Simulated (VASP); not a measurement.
Here is a VASP 6.6.1 calculation.

Contents of INCAR:

```
SYSTEM = Ir
ALGO     = Normal         ! electronic algorithm
EDIFF    = 1E-6           ! SCF threshold, eV
ENCUT    = 500            ! plane-wave cutoff, eV
GGA      = PE             ! functional
GGA_COMPAT= .FALSE.      
ISIF     = 2              ! what is computed and relaxed
ISMEAR   = 0              ! smearing method
LASPH    = .TRUE.         ! aspherical terms in the spheres
LCHARG   = .FALSE.        ! write CHGCAR
LREAL    = .FALSE.        ! projectors in reciprocal space
LWAVE    = .FALSE.        ! write WAVECAR
NBANDS   = 10             ! bands
NELM     = 120            ! most SCF steps
PREC     = Accurate       ! precision mode
SIGMA    = 0.1            ! smearing width, eV
```

The input KPOINTS:

```
k-points
0
G
  18 18 18
  0 0 0
```

POSCAR

```
Ir
1.0
    0.0000000000      1.9350639499      1.9350639499
    1.9350639499      0.0000000000      1.9350639499
    1.9350639499      1.9350639499      0.0000000000
Ir
1
Direct
    0.0000000000      0.0000000000      0.0000000000
```

Potentials or basis: VASP PAW PBE potentials, release 64 (Ir).

Command:

```sh
$ cat potpaw_PBE.64/Ir/POTCAR > POTCAR
$ mpirun -np 1 vasp_std > vasp.out
```

**Question.** Estimate the pressure.

**Answer.** 0.6 GPa.

**Question.** Estimate the band gap on the k mesh.

**Answer.** Zero (an odd number of electrons rules out a gap without spin polarisation).

Caveat: spin-orbit coupling is left out, which moves the levels of the heavy elements.

The PBE single point behind this took 18 s of wall time on one MPI rank of Intel Xeon (Emerald Rapids). The host was shared with other jobs, which can slow a run.
